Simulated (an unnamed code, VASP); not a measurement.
**Two plane-wave programs on Pt**

```
Pt
1.0
     2.72519    0.00000    0.00000
    -1.36259    2.36008    0.00000
     0.00000    0.00000    4.86380
Pt
2
Direct
  0.66667 0.33333 0.75000
  0.33333 0.66667 0.25000
```

Alike in both runs: task single point; functional PBEsol; k mesh 18 × 18 × 10; occupations gaussian, width 0.15 eV; no spin polarisation.

|  | VASP | unnamed code |
| --- | --- | --- |
| version | VASP 6.6.1 | unnamed code |
| potentials or method | VASP PAW PBE potentials, release 64 (Pt) | scalar-relativistic, plane waves, PAW |
| plane-wave cutoff (eV) | 520 | 420 |
| valence electrons in the cell | 20 | 36 |

VASP gave:

- gap on the k mesh at the Fermi level (eV): none
- pressure (GPa): -7.8
- traceless stress, the component that is largest in VASP (GPa): -4.06

Q: Which values does the unnamed code return?

A: gap on the k mesh at the Fermi level (eV): none; pressure (GPa): -7.4; traceless stress, the component that is largest in VASP (GPa): -3.96.

VASP's potentials were made for PBE, not for PBEsol. A gap of «none» marks a metal or a gap that the smearing closes. VASP's potentials hold 20 valence electrons a cell and the unnamed code's 36, so a difference there can come from the potentials and not from the codes.

Spin-orbit coupling is off throughout.

Run times:

|  | VASP | unnamed code |
| --- | --- | --- |
| wall time | not given | 10 s |
| run on | 1 core | 1 thread |
| processor | Intel Xeon 6975P-C (Granite Rapids) | Arm Neoverse N1 |
| launch command | `mpirun -np 1 vasp_std > vasp.out` | `dft run input.yaml --threads 1 --pin off --max-ram 2048MiB --backend cpu --events-out ev --progress --plain --runs-dir out` |

Each run was timed once on a shared host, so it is rough. A time includes anything else that the run computed. The unnamed code was a development build.
